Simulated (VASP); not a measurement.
# SnTe3 (Pm-3m) in VASP: further runs

SnTe3 is run at these levels: PBE; tasks: single point, relaxation of cell and atoms.

All numbers are computed with VASP 6.6.1; they aren't measurements. Logs are shortened: lines on timing, memory, paths and dates and some standing lists are left out, and cuts for length are marked.

**1. The cell of the first run**

The structure is cubic, space group Pm-3m (No. 221). Conventional cell: a = 5.809 Å, b = 5.809 Å, c = 5.809 Å, α = 90.00°, β = 90.00°, γ = 90.00°. Sn (site symmetry m-3m) has 6 Te at 2.90 Å within 3.8 Å. Te (site symmetry 4/mmm) has 2 Sn at 2.90 Å within 3.8 Å.

**2. Single point, PBE**

The input, INCAR:

```
SYSTEM = SnTe3
PREC = Accurate
ENCUT = 500
EDIFF = 1E-6
ISMEAR = 1
SIGMA = 0.02
LREAL = .False.
LASPH = .True.
NELM = 120
ALGO = Normal
ISIF = 2
LWAVE = .False.
LCHARG = .True.
GGA = PE
LELF = .True.
LVHAR = .True.
NBANDS = 24
GGA_COMPAT = .False.
```

The input, KPOINTS:

```
regular mesh
0
Gamma
  3 3 3
  0 0 0
```

The input, POSCAR:

```
SnTe3
1.0
    5.8085919565      0.0000000000      0.0000000000
    0.0000000000      5.8085919565      0.0000000000
    0.0000000000      0.0000000000      5.8085919565
Sn Te
1 3
Direct
    0.0000000000      0.0000000000      0.0000000000
    0.5000000000      0.0000000000      0.0000000000
    0.0000000000      0.0000000000      0.5000000000
    0.0000000000      0.5000000000      0.0000000000
```

Potentials or basis: VASP PAW PBE potentials, release 64 (Sn_d, Te).

Run with:

```console
> cat potpaw_PBE.64/Sn_d/POTCAR potpaw_PBE.64/Te/POTCAR > POTCAR
> mpirun -np 1 vasp_std > vasp.out
```

OUTCAR:

```text
SYSTEM = SnTe3
   PREC = Accurate
   ENCUT = 500
   EDIFF = 1E-6
   ISMEAR = 1
   LREAL = .False.
   LASPH = .True.
   NELM = 120
   ISIF = 2
   GGA = PE

 ion  position               nearest neighbor table
   1  0.000  0.000  0.000-   2 2.90   3 2.90   4 2.90   3 2.90   4 2.90   2 2.90
   2  0.500  0.000  0.000-   1 2.90   1 2.90
   3  0.000  0.000  0.500-   1 2.90   1 2.90
   4  0.000  0.500  0.000-   1 2.90   1 2.90

  LATTYP: Found a simple cubic cell.
 ALAT       =     5.8085919565

  Lattice vectors:

 A1 = (   5.8085919565,   0.0000000000,   0.0000000000)
 A2 = (   0.0000000000,   5.8085919565,   0.0000000000)
 A3 = (   0.0000000000,   0.0000000000,   5.8085919565)

Analysis of symmetry for initial positions (statically):
=====================================================================
 Subroutine PRICEL returns:
 Original cell was already a primitive cell.

 Routine SETGRP: Setting up the symmetry group for a
 simple cubic supercell.

 Subroutine GETGRP returns: Found 48 space group operations
 (whereof 48 operations were pure point group operations)
 out of a pool of 48 trial point group operations.

The static configuration has the point symmetry O_h .

Analysis of symmetry for dynamics (positions and initial velocities):
=====================================================================
 Subroutine PRICEL returns:
 Original cell was already a primitive cell.

 Routine SETGRP: Setting up the symmetry group for a
 simple cubic supercell.

 Subroutine GETGRP returns: Found 48 space group operations
 (whereof 48 operations were pure point group operations)
 out of a pool of 48 trial point group operations.

The dynamic configuration has the point symmetry O_h .

 Subroutine INISYM returns: Found 48 space group operations
 (whereof 48 operations are pure point group operations),
 and found     1 'primitive' translations

----------------------------------------------------------------------------------------

                                     Primitive cell

  volume of cell :     195.9804

  direct lattice vectors                    reciprocal lattice vectors
     5.808591956  0.000000000  0.000000000     0.172158762  0.000000000  0.000000000
     0.000000000  5.808591956  0.000000000     0.000000000  0.172158762  0.000000000
     0.000000000  0.000000000  5.808591956     0.000000000  0.000000000  0.172158762

[... 65 lines left out ...]
   NELM   =    120;   NELMIN=  2; NELMDL= -5     # of ELM steps
   EDIFF  = 0.1E-05   stopping-criterion for ELM
   LREAL  =      F    real-space projection
   EDIFFG = 0.1E-04   stopping-criterion for IOM
   NSW    =      0    number of steps for IOM
   IBRION =     -1    ionic relax: 0-MD 1-quasi-New 2-CG
   NFREE  =      0    steps in history (QN), initial steepest desc. (CG)
   ISIF   =      2    stress and relaxation
   ISYM   =      2    0-nonsym 1-usesym 2-fastsym
   POTIM  = 0.5000    time-step for ionic-motion
   TEBEG  =    0.0;   TEEND  =   0.0 temperature during run
   PSTRESS=    0.0 pullay stress
   NELECT =      32.0000    total number of electrons
   NUPDOWN=      -1.0000    fix difference up-down
   EMIN   =  10.00;   EMAX   =-10.00  energy-range for DOS
   EFERMI =   0.00;   METHOD = LEGACY
   ISMEAR =     1;   SIGMA  =   0.02  broadening in eV -4-tet -1-fermi 0-gaus
   EFERMI_NEDOS =   21; number of points for ismear=-14 and -15
   IALGO  =     38    algorithm
   IMIX   =      4    mixing-type and parameters
     AMIX     =   0.40;   BMIX     =  1.00
     AMIX_MAG =   1.60;   BMIX_MAG =  1.00
  volume/ion in A,a.u.               =      49.00       330.64
  Fermi-wavevector in a.u.,A,eV,Ry     =   0.894789  1.690906 10.893468  0.800647
  Thomas-Fermi vector in A             =   2.017039
   LORBIT       =      0    0 simple, 1 ext, 2 COOP (PROOUT), +10 PAW based schemes
   GGA     = PE    functional components
   LHFCALC =     F    Hartree Fock is set to
   AEXX    =    0.0000 exact exchange contribution
   IVDW    =     0    specifies the selected vdW correction
   LEPSILON=     F    determine dielectric tensor
   LRPA    =     F    only Hartree local field effects (RPA)
 non-spin polarized calculation
 Methfessel and Paxton  Order N= 1 SIGMA  =   0.02
  energy-cutoff  :      500.00
  volume of cell :      195.98
 maximum number of plane-waves:      5017
 NGX is ok and might be reduce to    42

 number of electron      31.9999984 magnetization

 Free energy of the ion-electron system (eV)
  ---------------------------------------------------
  ext. energy  EPLUGINS =         0.00000000
  ---------------------------------------------------
  free energy    TOTEN  =       -11.08346967 eV

  energy without entropy =      -11.08224711  energy(sigma->0) =      -11.08306215

 E-fermi :   1.9378     XC(G=0):  -7.1769

 val. band max:        1.7543405997   @ k =   0.3333   0.0000   0.0000
 cond. band min:       1.9440460677   @ k =   0.3333   0.3333   0.3333
 fundamental gap:      0.1897054679
 Fermi energy:         1.9378152081

 k-point     1 :       0.0000    0.0000    0.0000
  band No.  band energies     occupation
      1     -19.7527      2.00000
      2     -19.7527      2.00000
      3     -19.6906      2.00000
      4     -19.6906      2.00000
      5     -19.6906      2.00000
      6      -9.9066      2.00000
[... 97 lines left out ...]
     23       8.1980      0.00000
     24       8.5837      0.00000

------------------------ aborting loop because EDIFF is reached ----------------------------------------

  FORCE on cell =-STRESS in cart. coord.  units (eV):
  Direction    XX          YY          ZZ          XY          YZ          ZX
  --------------------------------------------------------------------------------------
  -------------------------------------------------------------------------------------
  Total        0.0017632      0.0017632      0.0017632      0.0000000     -0.0000000      0.0000000
  in kB        0.0144141      0.0144141      0.0144141      0.0000000     -0.0000000      0.0000000
  external PRESSURE =       0.0144141 kB  Pullay stress =       0.0000000 kB

 VOLUME and BASIS-vectors are now :
 -----------------------------------------------------------------------------
  energy-cutoff  :      500.00
  volume of cell :      195.98
      direct lattice vectors                 reciprocal lattice vectors
     5.808591956  0.000000000  0.000000000     0.172158762  0.000000000  0.000000000
     0.000000000  5.808591956  0.000000000     0.000000000  0.172158762  0.000000000
     0.000000000  0.000000000  5.808591956     0.000000000  0.000000000  0.172158762

 POSITION                                       TOTAL-FORCE (eV/Angst)
 -----------------------------------------------------------------------------------
      0.00000      0.00000      0.00000         0.000000      0.000000      0.000000
      2.90430      0.00000      0.00000         0.000000      0.000000      0.000000
      0.00000      0.00000      2.90430         0.000000      0.000000      0.000000
      0.00000      2.90430      0.00000         0.000000      0.000000      0.000000
 -----------------------------------------------------------------------------------
    total drift:                               -0.000000     -0.000000     -0.000000

  FREE ENERGIE OF THE ION-ELECTRON SYSTEM (eV)
  ---------------------------------------------------
  free  energy   TOTEN  =       -11.0834696675 eV

  energy  without entropy=      -11.0822471066  energy(sigma->0) =      -11.08306215
```

stdout:

```text
POSCAR found type information on POSCAR SnTe
 POSCAR found :  2 types and       4 ions
 scaLAPACK will be used
 LDA part: xc-table for (Slater+PW92), standard interpolation
 POSCAR, INCAR and KPOINTS ok, starting setup
 FFT: planning ... GRIDC
 FFT: planning ... GRID_SOFT
 FFT: planning ... GRID
 WAVECAR not read
 entering main loop
```

Run time: 33 s. Hardware: 1 thread of Intel Xeon 8259CL, shared host; peak memory 0.25 GiB.

What came out:

| Property | Result |
| --- | --- |
| Free energy | -11.0835 eV |
| Pressure | 0.0 GPa |
| Band gap on the k mesh | zero (bands 16 and 17 overlap by 0.57 eV) |

Caveat: the k points lie up to 0.36 Å⁻¹ apart, too coarse for converged energies and pressures of a metal; semilocal functionals underestimate gaps, and a narrow one can read as zero; spin-orbit coupling is left out, which moves the levels of the heavy elements.

**3. Relaxation of cell and atoms, PBE**

This run uses another cell than the first one, of 37.43 Å³/atom.

The input, INCAR:

```
SYSTEM = SnTe3
PREC = Accurate
ENCUT = 500
EDIFF = 1E-7
ISMEAR = 1
SIGMA = 0.02
LREAL = .FALSE.
LASPH = .TRUE.
NELM = 120
ALGO = Normal
ISIF = 3
LWAVE = .FALSE.
LCHARG = .FALSE.
GGA = PE
IBRION = 2
NSW = 80
EDIFFG = -0.02
GGA_COMPAT = .FALSE.
NELMIN = 4
```

The input, KPOINTS:

```
Automatic mesh
0
G
  3 3 3
  0 0 0
```

The input, POSCAR:

```
SnTe3
1.0
    5.3100000000      0.0000000000      0.0000000000
    0.0000000000      5.3100000000      0.0000000000
    0.0000000000      0.0000000000      5.3100000000
Sn Te
1 3
Direct
    0.0000000000      0.0000000000      0.0000000000
    0.5000000000      0.0000000000      0.0000000000
    0.0000000000      0.0000000000      0.5000000000
    0.0000000000      0.5000000000      0.0000000000
```

Potentials or basis: VASP PAW PBE potentials, release 64 (Sn_d, Te).

Run with:

```console
> cat potpaw_PBE.64/Sn_d/POTCAR potpaw_PBE.64/Te/POTCAR > POTCAR
> mpirun -np 1 vasp_std > vasp.out
```

It took 2.1 min on 1 thread of Intel Xeon 8259CL, shared host; peak memory 0.24 GiB.

The run converged. Its results:

```
Free energy                           : -11.0816 eV
Relaxed volume                        : 49.05 Å³/atom
Relaxed cell                          : a = 5.811 Å, b = 5.811 Å, c = 5.811 Å, α = 90.00°, β = 90.00°, γ = 90.00°
Space group after relaxing (to 0.1 Å) : Pm-3m (No. 221)
Energy gained by relaxing             : 337.7 meV/atom
Ionic steps                           : 4
Pressure after relaxing               : 0.0 GPa
Band gap on the k mesh                : zero (bands 16 and 17 overlap by 0.57 eV)
```

Step by step:
| step | energy change (eV) | largest force (eV/Å) | pressure (GPa) | volume (Å³) |
| --- | --- | --- | --- | --- |
| 1 | 0.0000 | 0.0000 | 12.08 | 149.72 |
| 2 | -1.1835 | 0.0000 | -2.03 | 219.60 |
| 3 | -1.3505 | 0.0000 | 0.13 | 194.95 |
| 4 | -1.3509 | 0.0000 | -0.02 | 196.20 |

Final structure:
```
Sn Te
1.0
     5.81080    0.00000    0.00000
     0.00000    5.81080    0.00000
     0.00000    0.00000    5.81080
Sn Te
1 3
Direct
  0.00000 0.00000 0.00000
  0.50000 0.00000 0.00000
  0.00000 0.00000 0.50000
  0.00000 0.50000 0.00000
```

Levels at points of the mesh, in eV from the Fermi level:
```
           k point  band 15  band 16  band 17  band 18  band 19  band 20
(0.00, 0.00, 0.00)    -0.56    -0.37    -0.37    -0.37     4.12     4.88
```

Caveat: the k points lie up to 0.36 Å⁻¹ apart in the final cell, too coarse for converged energies and pressures of a metal; the volume moved by over 15 % at a fixed basis, so the end points are rough; semilocal functionals underestimate gaps, and a narrow one can read as zero; spin-orbit coupling is left out, which moves the levels of the heavy elements.

**4. Relaxation of cell and atoms, PBE, target pressure 20 GPa, at which the enthalpy is minimised**

This run uses another cell than the first one, of 37.43 Å³/atom.

The input, INCAR:

```
ALGO = Normal
EDIFF = 1E-7
EDIFFG = -0.02
ENCUT = 500
GGA = PE
GGA_COMPAT = False
IBRION = 2
ISIF = 3
ISMEAR = 1
LASPH = True
LCHARG = False
LREAL = False
LWAVE = False
NELM = 120
NELMIN = 4
NSW = 80
PREC = Accurate
PSTRESS = 200.0
SIGMA = 0.02
```

The input, KPOINTS:

```
k-points
0
Gamma
  3 3 3
```

POSCAR is that of step 3.

Run with:

```console
> cat potpaw_PBE.64/Sn_d/POTCAR potpaw_PBE.64/Te/POTCAR > POTCAR
> mpirun -np 1 vasp_std > vasp.out
```

It took 3 min on 1 thread of Intel Xeon 8259CL, shared host; peak memory 0.24 GiB.

It converged, with:

| Item | Value |
| --- | --- |
| Free energy | -8.4628 eV |
| Relaxed volume | 34.21 Å³/atom |
| Relaxed cell | a = 5.153 Å, b = 5.153 Å, c = 5.153 Å, α = 90.00°, β = 90.00°, γ = 90.00° |
| Space group after relaxing (to 0.1 Å) | Pm-3m (No. 221) |
| Energy change on relaxing (the run minimises the enthalpy) | +317.0 meV/atom |
| Ionic steps | 5 |
| Pressure after relaxing | 20.1 GPa |
| Band gap on the k mesh | zero (bands 16 and 17 overlap by 1.08 eV) |

Step by step:
```tsv
step	energy change (eV)	largest force (eV/Å)	pressure (GPa)	volume (Å³)
1	0.0000	0.0000	12.08	149.72
2	6.0450	0.0000	48.40	113.11
3	1.1593	0.0000	19.42	137.73
4	1.2374	0.0000	19.88	137.10
5	1.2679	0.0000	20.06	136.85
```

Final structure:
```xyz
4
Lattice="5.1533 0.0000 0.0000 0.0000 5.1533 0.0000 0.0000 0.0000 5.1533" Properties=species:S:1:pos:R:3 pbc="T T T"
Sn    0.0000    0.0000    0.0000
Te    2.5766    0.0000    0.0000
Te    0.0000    0.0000    2.5766
Te    0.0000    2.5766    0.0000
```

Levels at points of the mesh, in eV from the Fermi level:
| k point | band 15 | band 16 | band 17 | band 18 | band 19 | band 20 |
| --- | --- | --- | --- | --- | --- | --- |
| (0.00, 0.00, 0.00) | -1.29 | -0.92 | -0.92 | -0.92 | 3.90 | 3.90 |

Caveat: the k points lie up to 0.41 Å⁻¹ apart in the final cell, too coarse for converged energies and pressures of a metal; the cell is relaxed towards a set pressure, so the run minimises the enthalpy, not the energy; spin-orbit coupling is left out, which moves the levels of the heavy elements.

(Continued in part 2 of 2.)

The gap in the log of VASP goes by the Fermi energy; the results here count the filled bands.